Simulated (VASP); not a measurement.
Pt:

```
Pt
1.0
     0.00000    1.96090    1.96090
     1.96090    0.00000    1.96090
     1.96090    1.96090    0.00000
Pt
1
Direct
  0.00000 0.00000 0.00000
```

- Program: VASP 6.6.1
- Task: relaxation of cell and atoms
- Functional: LDA
- Potentials or basis: VASP PAW LDA potentials, release 64 (Pt)
- Cutoff: 500 eV
- k mesh: 9 × 9 × 9
- Occupations: methfessel-paxton, width 0.05 eV
- Spin: no spin polarisation

At the start: pressure -6.0 GPa; volume 15.08 Å³/atom.

How do energy, volume and symmetry change on relaxing?

Over 3 steps the energy falls by 5.9 meV/atom and the volume is 14.78 Å³/atom (-2.0 %); space group Fm-3m (No. 225, to 0.1 Å) before and after.

The path:
```tsv
step	energy change (eV)	largest force (eV/Å)	pressure (GPa)	volume (Å³)
1	0.0000	0.0000	-6.05	15.08
2	0.0545	0.0000	23.02	13.87
3	-0.0059	0.0000	-0.16	14.78
```

Final structure:
```yaml
crystal:
  lattice:
    - [0.00000, 1.94778, 1.94778]
    - [1.94778, 0.00000, 1.94778]
    - [1.94778, 1.94778, 0.00000]
  atoms:
    - { symbol: Pt, position: [0.00000, 0.00000, 0.00000] }
```

Run time: the LDA cell relaxation behind this needed 16 s (wall time) on one MPI rank of Intel Xeon 8481C. Launch command: `mpirun -np 1 vasp_std > vasp.out`. The host was shared with other jobs, which can slow a run.
